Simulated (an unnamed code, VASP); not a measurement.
## H6C3O: VASP beside the unnamed code

```xyz
10
Lattice="14.0000 0.0000 0.0000 0.0000 12.0000 0.0000 0.0000 0.0000 12.0000" Properties=species:S:1:pos:R:3 pbc="T T T"
C     5.7622    5.8900    5.2810
C     6.9916    6.0017    6.1607
C     8.3243    6.1114    5.4470
O     6.9127    6.0030    7.3775
H     5.8392    5.0078    4.6283
H     5.6884    6.7634    4.6163
H     4.8610    5.8168    5.8973
H     9.1383    6.1862    6.1745
H     8.4833    5.2365    4.7994
H     8.3324    6.9922    4.7879
```

Alike in both runs: functional PBE; k mesh 1 × 1 × 1; no spin polarisation.

The unnamed code relaxed the structure, and its values are those at the end. VASP's run is a single point on that final structure, the one shown.

```csv
,VASP,unnamed code
version,VASP 6.6.1,unnamed code
potentials or method,"VASP PAW PBE potentials, release 64 (C_h, O_h, H_h)","scalar-relativistic, plane waves, PAW"
plane-wave cutoff (eV),1000,420
occupations,"gaussian, width 0.01 eV",fixed
valence electrons in the cell,24,24
```

VASP gave:

| Quantity | Value |
| --- | --- |
| rms of the force components (eV/Å) | 0.005 |

Question: Which values does the unnamed code return?

Answer: rms of the force components (eV/Å): 0.000.

Cost of the runs:

|  | VASP | unnamed code |
| --- | --- | --- |
| wall time | not given | 6.1 s |
| run on | 1 core | 8 threads |
| processor | Intel Xeon 6975P-C (Granite Rapids) | Arm Neoverse V1 |
| launch command | `mpirun -np 1 vasp_gam > vasp.out` | `dft run input.yaml --threads 8 --pin off --max-ram 16384MiB --backend cpu --events-out ev --progress --plain --runs-dir out` |

Each run was timed once on a shared host, so it is rough. The unnamed code's time covers its whole relaxation, of 6 steps. The unnamed code was a development build.
